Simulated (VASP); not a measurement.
Wanted: the native input for a VASP 6.6.1 run.

```
Task                   : single point
Functional             : PBE
Potentials or basis    : VASP PAW PBE potentials, release 64 (Ti_sv, N, O)
Cutoff                 : 520 eV
k mesh                 : 6 × 6 × 6
Occupations            : gaussian, width 0.1 eV
Spin                   : no spin polarisation
Dipole correction      : no
Further INCAR settings : LREAL = Auto; ALGO = Normal; EDIFF = 1e-07; NBANDS = 158
```

The structure of Ti16N15O (a cell with a defect) lies in POSCAR:

```
Ti16N15O
1.0
   -4.2518670458      4.2518670458      4.2518670458
    4.2518670458     -4.2518670458      4.2518670458
    4.2518670458      4.2518670458     -4.2518670458
Ti N O
16 15 1
Direct
    0.0000000000      0.2500000000      0.7500000000
    0.0000000000      0.5000000000      0.5000000000
    0.0000000000      0.7500000000      0.2500000000
    0.2500000000      0.0000000000      0.7500000000
    0.0000000000      0.0000000000      0.0000000000
    0.2500000000      0.2500000000      0.5000000000
    0.2382947760      0.4882947760      0.2500000000
    0.5000000000      0.7500000000      0.7500000000
    0.2382947760      0.7500000000     -0.0117052240
    0.5000000000      0.0117052240      0.5117052240
    0.5000000000      0.2500000000      0.2500000000
    0.7500000000      0.5000000000      0.7500000000
    0.5000000000      0.4882947760     -0.0117052240
    0.7617052240      0.7500000000      0.5117052240
    0.7617052240      0.0117052240      0.2500000000
    0.7500000000      0.2500000000      0.0000000000
    0.5000000000     -0.0011354289      0.0011354289
    0.5000000000      0.2500000000      0.7500000000
    0.7488645711      0.5011354289      0.2500000000
    0.5000000000      0.5011354289      0.4988645711
    0.7488645711      0.7500000000      0.0011354289
    0.7488645711     -0.0011354289      0.7477291423
    0.0000000000      0.2500000000      0.2500000000
    0.7488645711      0.2477291423      0.4988645711
    0.0022708577      0.5011354289      0.0011354289
    0.0000000000      0.7500000000      0.7500000000
    0.2511354289     -0.0011354289      0.2500000000
   -0.0022708577     -0.0011354289      0.4988645711
    0.2511354289      0.2522708577      0.0011354289
    0.2511354289      0.5011354289      0.7522708577
    0.2511354289      0.7500000000      0.4988645711
    0.5000000000      0.7500000000      0.2500000000
```

The input as run:

INCAR

```
PREC     = Accurate       # precision mode
ENCUT    = 520            # plane-wave cutoff, eV
EDIFF    = 1E-7           # SCF threshold, eV
ISMEAR   = 0              # smearing method
SIGMA    = 0.1            # smearing width, eV
LREAL    = Auto         
LASPH    = True           # aspherical terms in the spheres
NELM     = 100            # most SCF steps
ALGO     = Normal         # electronic algorithm
ISIF     = 2              # what is computed and relaxed
LWAVE    = False          # write WAVECAR
LCHARG   = False          # write CHGCAR
GGA      = PE             # functional
NBANDS   = 158            # bands
```

KPOINTS

```
regular mesh
0
Gamma
  6 6 6
```

Potentials or basis: VASP PAW PBE potentials, release 64 (Ti_sv, N, O).

Run with:

```bash
$ cat potpaw_PBE.64/Ti_sv/POTCAR potpaw_PBE.64/N/POTCAR potpaw_PBE.64/O/POTCAR > POTCAR
$ mpirun -np 1 vasp_std > vasp.out
```

It gave:

| Item | Value |
| --- | --- |
| Pressure | 0.4 GPa |

Caveat: an odd number of electrons without spin polarisation forces a metal; a magnetic or distorted state may lie lower.

It took 42 min on 1 thread of Intel(R) Xeon(R) Platinum 8259CL CPU @ 2.50GHz (Skylake/Cascade Lake), on a shared host, peak memory 0.73 GiB.
